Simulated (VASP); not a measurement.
# Si8NO14 (a cell with a defect) in VASP: further runs, part 2 of 2

VASP 6.6.1.

**4. Single point, PBE+D3(BJ)**

Input file INCAR:

```
SYSTEM = Si8NO14
  PREC = Accurate
  ENCUT = 520
  EDIFF = 1E-6
  ISMEAR = 0
  SIGMA = 0.02
  LREAL = Auto
  LASPH = .TRUE.
  NELM = 80
  ALGO = Normal
  ISIF = 2
  LWAVE = .FALSE.
  LCHARG = .TRUE.
  GGA = PE
  IVDW = 12
  LELF = .TRUE.
  LVHAR = .TRUE.
  NELECT = 120.0
  NBANDS = 78
```

Input file KPOINTS:

```
regular mesh
0
G
  3 3 3
  0 0 0
```

Input file POSCAR:

```
Si8NO14
1.0
   -4.1246000000     -4.1246000000      0.0000000000
    4.1246000000     -4.1246000000      0.0000000000
    0.0000000000      0.0000000000      5.2948000000
Si O N
8 14 1
Direct
    0.4993206402      0.5030071241     -0.0010052392
   -0.0006074076      0.4793185534      0.2507135926
    0.4994104119      0.5030152883      0.5024030519
   -0.0006920610      0.5513655883      0.7507180924
   -0.0005082282     -0.0224396859      0.0190637682
    0.4994483218      0.0126020620      0.2506740777
   -0.0005372710     -0.0224200795      0.4823142342
    0.4994975726      0.0064096335      0.7506928841
    0.1905160776      0.4858368453     -0.0068867673
   -0.0003422122      0.1830667495      0.2507031656
    0.8082063252      0.4857865657     -0.0068259573
   -0.0005475314      0.7834295927      0.2507061889
    0.1905215840      0.4858475041      0.5083394747
    0.8082120248      0.4857901082      0.5082142451
    0.6983550671      0.0129881806      0.0015794187
    0.4994045791      0.7025027487      0.2506941026
    0.3006319115      0.0128656959      0.0015298958
    0.4992165396      0.3133676401      0.2507032842
    0.6983355895      0.0129887265      0.4997892462
    0.4994671041      0.7014018972      0.7506923737
    0.3006116690      0.0128912325      0.4998341076
    0.4994019387      0.3079254875      0.7506987733
   -0.0005492452      0.8372842413      0.7506902865
```

Potentials or basis: VASP PAW PBE potentials, release 64 (Si, O, N).

Command:

```console
> cat potpaw_PBE.64/Si/POTCAR potpaw_PBE.64/O/POTCAR potpaw_PBE.64/N/POTCAR > POTCAR
> mpirun -np 1 vasp_std > vasp.out
```

OUTCAR:

```text
SYSTEM = Si8NO14
   PREC = Accurate
   ENCUT = 520
   EDIFF = 1E-6
   ISMEAR = 0
   LREAL = Auto
   LASPH = .TRUE.
   NELM = 80
   ISIF = 2
   GGA = PE
   IVDW = 12
   NELECT = 120.0
 IVDW          = 12

 ion  position               nearest neighbor table
   1  0.499  0.503  0.999-  18 1.73  22 1.74  20 1.75  16 1.77   9 1.80  11 1.80   3 2.63   3 2.67

   2  0.999  0.479  0.251-  10 1.73  14 1.76  11 1.76   9 1.76  13 1.76  12 1.77   4 2.68   4 2.68

   3  0.499  0.503  0.502-  18 1.73  22 1.74  20 1.75  16 1.77  14 1.80  13 1.80   1 2.63   1 2.67
[... 12 lines left out ...]
  10  1.000  0.183  0.251-   7 1.71   5 1.71   2 1.73
  11  0.808  0.486  0.993-   4 1.74   2 1.76   1 1.80
  12  0.999  0.783  0.251-   7 1.67   5 1.67   2 1.77
  13  0.191  0.486  0.508-   4 1.74   2 1.76   3 1.80
  14  0.808  0.486  0.508-   4 1.74   2 1.76   3 1.80
  15  0.698  0.013  0.002-   6 1.76   8 1.76   5 1.77
  16  0.499  0.703  0.251-   1 1.77   3 1.77   6 1.81
  17  0.301  0.013  0.002-   6 1.76   8 1.76   5 1.77
  18  0.499  0.313  0.251-   3 1.73   1 1.73   6 1.75
  19  0.698  0.013  0.500-   6 1.76   8 1.76   7 1.77
  20  0.499  0.701  0.751-   3 1.75   1 1.75   8 1.78
  21  0.301  0.013  0.500-   6 1.76   8 1.76   7 1.77
  22  0.499  0.308  0.751-   1 1.74   3 1.74   8 1.76
  23  0.999  0.837  0.751-   5 1.64   7 1.64   4 1.67

  LATTYP: Found a simple tetragonal cell.
 ALAT       =     5.8330652594
 C/A-ratio  =     0.9077217148

  Lattice vectors:

 A1 = (  -4.1246000000,  -4.1246000000,   0.0000000000)
 A2 = (   4.1246000000,  -4.1246000000,   0.0000000000)
 A3 = (   0.0000000000,   0.0000000000,   5.2948000000)

Analysis of symmetry for initial positions (statically):
=====================================================================
 Subroutine PRICEL returns:
 Original cell was already a primitive cell.

 Routine SETGRP: Setting up the symmetry group for a
 simple tetragonal supercell.

 Subroutine GETGRP returns: Found  1 space group operations
 (whereof  1 operations were pure point group operations)
[... 171 lines left out ...]
   LORBIT       =      0    0 simple, 1 ext, 2 COOP (PROOUT), +10 PAW based schemes
   GGA     = PE    functional components
   LHFCALC =     F    Hartree Fock is set to
   AEXX    =    0.0000 exact exchange contribution
   IVDW    =    12    specifies the selected vdW correction
   LEPSILON=     F    determine dielectric tensor
   LRPA    =     F    only Hartree local field effects (RPA)
 non-spin polarized calculation
 Gauss-broadening in eV      SIGMA  =   0.02
  energy-cutoff  :      520.00
  volume of cell :      180.15
 maximum number of plane-waves:      4869
 NGX is ok and might be reduce to    48

 number of electron     119.9999988 magnetization

 Free energy of the ion-electron system (eV)
  ---------------------------------------------------
  ext. energy  EPLUGINS =         0.00000000
  ---------------------------------------------------
  free energy    TOTEN  =      -184.21367639 eV

  energy without entropy =     -184.21367639  energy(sigma->0) =     -184.21367639

 E-fermi :   8.9524     XC(G=0): -12.1384

 val. band max:        8.8211349060   @ k =   0.0000   0.0000   0.0000
 cond. band min:      11.2002774212   @ k =   0.0000   0.0000   0.0000
 fundamental gap:      2.3791425152
 Fermi energy:         8.9523510837

 k-point     1 :       0.0000    0.0000    0.0000
  band No.  band energies     occupation
      1     -14.3397      2.00000
      2     -12.8210      2.00000
      3     -12.5050      2.00000
      4     -11.5977      2.00000
      5     -11.5138      2.00000
      6     -11.2825      2.00000
[... 1039 lines left out ...]
     71      18.7552      0.00000
     72      18.9387      0.00000
 [bands above 72 left out]

------------------------ aborting loop because EDIFF is reached ----------------------------------------

 Edisp (eV)   -5.74018

 E8    (eV) :    -1.9878

  FORCE on cell =-STRESS in cart. coord.  units (eV):
  Direction    XX          YY          ZZ          XY          YZ          ZX
  --------------------------------------------------------------------------------------
  -------------------------------------------------------------------------------------
  Total       4.72007     4.67419    15.30791    -5.79779     0.00312    -0.00184
  in kB      41.97746    41.56942   136.13924   -51.56199     0.02779    -0.01638
  external pressure =       73.23 kB  Pullay stress =        0.00 kB

 VOLUME and BASIS-vectors are now :
 -----------------------------------------------------------------------------
  energy-cutoff  :      520.00
  volume of cell :      180.15
      direct lattice vectors                 reciprocal lattice vectors
    -4.124600000 -4.124600000  0.000000000    -0.121223876 -0.121223876  0.000000000
     4.124600000 -4.124600000  0.000000000     0.121223876 -0.121223876  0.000000000
     0.000000000  0.000000000  5.294800000     0.000000000  0.000000000  0.188864546

 POSITION                                       TOTAL-FORCE (eV/Angst)
 -----------------------------------------------------------------------------------
      0.01521     -4.13420      5.28948        -0.014738      0.010349     -0.003856
     -2.14510     -6.09909      1.32748        -0.009706      0.000742     -0.001043
      0.01487     -4.13461      2.66012        -0.007762      0.017904      0.002624
     -1.84758     -6.39591      3.97490         0.022832     -0.031784     -0.000500
     -0.09046     -8.15455      0.10094        -0.003577      0.001125     -0.051031
     -2.00805     -2.11200      1.32727         0.015264     -0.011467      0.003616
[... 15 lines left out ...]
     -0.78976     -3.32990      3.97480        -0.010464      0.010730      0.000545
     -0.66887     -7.57580      3.97475         0.002877      0.003330     -0.000350
 -----------------------------------------------------------------------------------
    total drift:                                0.007977     -0.007691     -0.003095

  FREE ENERGIE OF THE ION-ELECTRON SYSTEM (eV)
  ---------------------------------------------------
  free  energy   TOTEN  =      -189.9538563033 eV

  energy  without entropy=     -189.9538563033  energy(sigma->0) =     -189.95385630
```

OSZICAR:

```text
N       E                     dE             d eps       ncg     rms          rms(c)
DAV:   1     0.647965597706E+03    0.64797E+03   -0.67365E+04  2184   0.150E+03
DAV:   2    -0.166786637816E+03   -0.81475E+03   -0.79360E+03  2636   0.338E+02
DAV:   3    -0.203478440884E+03   -0.36692E+02   -0.36522E+02  2728   0.743E+01
DAV:   4    -0.203841907828E+03   -0.36347E+00   -0.36268E+00  2688   0.821E+00
DAV:   5    -0.203846409974E+03   -0.45021E-02   -0.44985E-02  2656   0.863E-01    0.363E+01
DAV:   6    -0.184284406015E+03    0.19562E+02   -0.68458E+01  2472   0.300E+01    0.168E+01
DAV:   7    -0.184203045372E+03    0.81361E-01   -0.39206E+00  2664   0.715E+00    0.626E+00
DAV:   8    -0.184197692736E+03    0.53526E-02   -0.22581E-01  2520   0.200E+00    0.267E+00
DAV:   9    -0.184211215040E+03   -0.13522E-01   -0.52885E-02  2680   0.115E+00    0.448E-01
DAV:  10    -0.184212962954E+03   -0.17479E-02   -0.67832E-03  2576   0.357E-01    0.297E-01
DAV:  11    -0.184213525277E+03   -0.56232E-03   -0.81769E-04  2512   0.140E-01    0.109E-01
DAV:  12    -0.184213663072E+03   -0.13779E-03   -0.22059E-04  2544   0.630E-02    0.173E-02
DAV:  13    -0.184213674272E+03   -0.11200E-04   -0.23426E-05  2536   0.263E-02    0.115E-02
DAV:  14    -0.184213675605E+03   -0.13333E-05   -0.41068E-06  2568   0.857E-03    0.503E-03
DAV:  15    -0.184213676393E+03   -0.78780E-06   -0.13904E-06  1816   0.549E-03
   1 F= -.18995386E+03 E0= -.18995386E+03  d E =-.845721E-22
```

stdout:

```text
POSCAR found type information on POSCAR SiO N
 POSCAR found :  3 types and      23 ions
 scaLAPACK will be used
 LDA part: xc-table for (Slater+PW92), standard interpolation
 POSCAR, INCAR and KPOINTS ok, starting setup
 FFT: planning ... GRIDC
 FFT: planning ... GRID_SOFT
 FFT: planning ... GRID
 WAVECAR not read
 entering main loop
 the old and the new charge density differ
 old charge density:   121.00000 new  120.00000
    0.363E+01
```

Run time: 8.9 min. Hardware: 1 thread of Oxide Virtual Turin-like, shared host; peak memory 0.32 GiB.

What came out:

```
Free energy                : -189.9539 eV
Largest force              : 0.056 eV/Å
Dispersion energy per atom : -0.250 eV
```

Forces on the atoms (eV/Å):
```
Si  -0.015  0.010 -0.004
Si  -0.010  0.001 -0.001
Si  -0.008  0.018  0.003
Si   0.023 -0.032 -0.001
Si  -0.004  0.001 -0.051
Si   0.015 -0.011  0.004
Si  -0.008  0.001  0.056
Si   0.007 -0.002 -0.002
O   -0.006 -0.017 -0.002
O    0.023 -0.006 -0.003
O    0.018  0.007 -0.003
O   -0.033  0.036 -0.002
O   -0.007 -0.017 -0.001
O    0.017  0.007  0.005
O   -0.015 -0.005 -0.002
O    0.013 -0.014  0.000
O    0.007  0.016 -0.004
O   -0.010 -0.001 -0.002
O   -0.017 -0.006  0.004
O    0.013 -0.014  0.001
O    0.002  0.015  0.006
O   -0.010  0.011  0.001
N    0.003  0.003  0.000
```

Caveat: the cell carries a net charge on a neutralising background, which shifts energy and pressure; the cell is charged against a uniform background, so pressure and absolute levels hang on convention.
